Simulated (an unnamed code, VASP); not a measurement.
One calculation of Li4HgS3, two programs

The input INCAR:

```
SYSTEM = Li4HgS3
  PREC = Accurate
  ENCUT = 520
  EDIFF = 1E-6
  ISMEAR = 0
  SIGMA = 0.1
  LREAL = .False.
  LASPH = .True.
  NELM = 60
  ALGO = Normal
  ISIF = 2
  LWAVE = .False.
  LCHARG = .True.
  GGA = PE
  LELF = .True.
  LVHAR = .True.
  NBANDS = 31
```

The input KPOINTS:

```
Automatic mesh
0
Gamma
  6 6 2
  0 0 0
```

POSCAR

```
Li4HgS3
1.0
    3.5250000000      0.0000000000      0.0000000000
   -1.7625000000      3.0527395500      0.0000000000
    0.0000000000      0.0000000000     13.1358018100
Li Hg S
4 1 3
Direct
    0.0000000000      0.0000000000      0.0000000000
    0.6666666700      0.3333333300      0.3952926900
    0.0000000000      0.0000000000      0.5578683700
    0.6666666700      0.3333333300      0.7789341900
    0.3333333300      0.6666666700      0.2274981700
    0.6666666700      0.3333333300      0.1105329100
    0.3333333300      0.6666666700      0.6684012800
    0.3333333300      0.6666666700      0.8894670900
```

Input for the unnamed code:

```yaml
crystal:
  lattice:
    - [3.525, 0.0, 0.0]
    - [-1.7625, 3.05273955, 0.0]
    - [0.0, 0.0, 13.13580181]
  atoms:
    - { symbol: Li, position: [0.0, 0.0, 0.0] }
    - { symbol: Li, position: [0.66666667, 0.33333333, 0.39529269] }
    - { symbol: Li, position: [0.0, 0.0, 0.55786837] }
    - { symbol: Li, position: [0.66666667, 0.33333333, 0.77893419] }
    - { symbol: Hg, position: [0.33333333, 0.66666667, 0.22749817] }
    - { symbol: S, position: [0.66666667, 0.33333333, 0.11053291] }
    - { symbol: S, position: [0.33333333, 0.66666667, 0.66840128] }
    - { symbol: S, position: [0.33333333, 0.66666667, 0.88946709] }
basis:
  ecutwfc: 420
kpoints:
  mp_grid: { grid: [6, 6, 2] }
hamiltonian:
  xc: pbe
scf:
  occupations: { method: gaussian, width: 0.1 }
  lower_state_search: "off"
output:
  forces: true
  stress: true
  eigenvalues: true
```

Alike in both runs: task single point; functional PBE; k mesh 6 × 6 × 2; occupations gaussian, width 0.1 eV; no spin polarisation.

|  | VASP | unnamed code |
| --- | --- | --- |
| version | VASP 6.6.1 | unnamed code |
| potentials or method | VASP PAW PBE potentials, release 64 (Li_sv, Hg, S) | scalar-relativistic, plane waves, PAW |
| plane-wave cutoff (eV) | 520 | 420 |
| valence electrons in the cell | 42 | 50 |

|  | VASP | unnamed code | unnamed code less VASP |
| --- | --- | --- | --- |
| gap on the k mesh at the Fermi level (eV) | none | none | - |
| rms of the force components (eV/Å) | 0.512 | 0.497 | -0.0153 |

Atom by atom the forces differ by 0.021 eV/Å (rms over components). A gap of «none» marks a metal or a gap that the smearing closes. VASP's potentials hold 42 valence electrons a cell and the unnamed code's 50, so a difference there can come from the potentials and not from the codes.

Spin-orbit coupling is off throughout. Noted on VASP's run: the cutoff is under 1.25 times that of the potentials, so the pressure is a little rough.

Run times:

- unnamed code: 11 s of wall time on 1 thread of an Intel Xeon at 2.5 GHz (Skylake/Cascade Lake), started by `dft run input.yaml --threads 1 --pin off --max-ram 2560MiB --backend cpu --events-out ev --progress --plain --runs-dir out`.

Each time is that of a single run on a host shared with other jobs, which can slow it. A run may also have computed things that aren't shown. The unnamed code was a development build. These times show the scale of the cost.
